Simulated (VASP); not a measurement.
NbC2:

```
Nb C
1.0
     3.80353    0.00000    0.00000
    -1.90177    3.29395    0.00000
     0.00000    0.00000    5.74135
Nb C
2 4
Direct
  0.33333 0.66667 0.25000
  0.66667 0.33333 0.75000
  0.33333 0.66667 0.63300
  0.66667 0.33333 0.13300
  0.33333 0.66667 0.86700
  0.66667 0.33333 0.36700
```

The cell was generated, and may not be a known phase.

| Quantity | Value |
| --- | --- |
| Program | VASP 6.6.1 |
| Task | relaxation of cell and atoms |
| Functional | PBE |
| Potentials or basis | VASP PAW PBE potentials, release 64 (Nb_sv, C) |
| Cutoff | 600 eV |
| k mesh | 6 × 6 × 4 |
| Occupations | gaussian, width 0.1 eV |
| Spin | no spin polarisation |

At the start: pressure 0.8 GPa; volume 11.99 Å³/atom.

Question: How do energy, volume and symmetry change on relaxing?

Answer: Over 5 steps the energy falls by 2.7 meV/atom and the volume is 12.14 Å³/atom (+1.2 %); space group P6_3/mmc (No. 194, to 0.1 Å) before and after.

Step by step:
| step | energy change (eV) | largest force (eV/Å) | pressure (GPa) | volume (Å³) |
| --- | --- | --- | --- | --- |
| 1 | 0.0000 | 0.0330 | 0.80 | 71.93 |
| 2 | -0.0148 | 0.2094 | 1.03 | 72.55 |
| 3 | -0.0148 | 0.2211 | 1.05 | 72.58 |
| 4 | 0.0095 | 0.9982 | -2.95 | 73.80 |
| 5 | -0.0164 | 0.0323 | 0.21 | 72.82 |

Final structure:
```xyz
6
Lattice="3.8442 0.0000 0.0000 -1.9221 3.3291 0.0000 0.0000 0.0000 5.6902" Properties=species:S:1:pos:R:3 pbc="T T T"
Nb    0.0000    2.2194    1.4225
Nb    1.9221    1.1097    4.2676
C     0.0000    2.2194    3.5979
C     1.9221    1.1097    0.7528
C     0.0000    2.2194    4.9373
C     1.9221    1.1097    2.0923
```

The PBE cell relaxation behind this (6 atoms in its input) needed 1.8 min of wall time on one MPI rank of Intel Xeon 6975P-C (Granite Rapids). Launch command: `mpirun -np 1 vasp_std > vasp.out`. The host was shared with other jobs, which can slow a run.
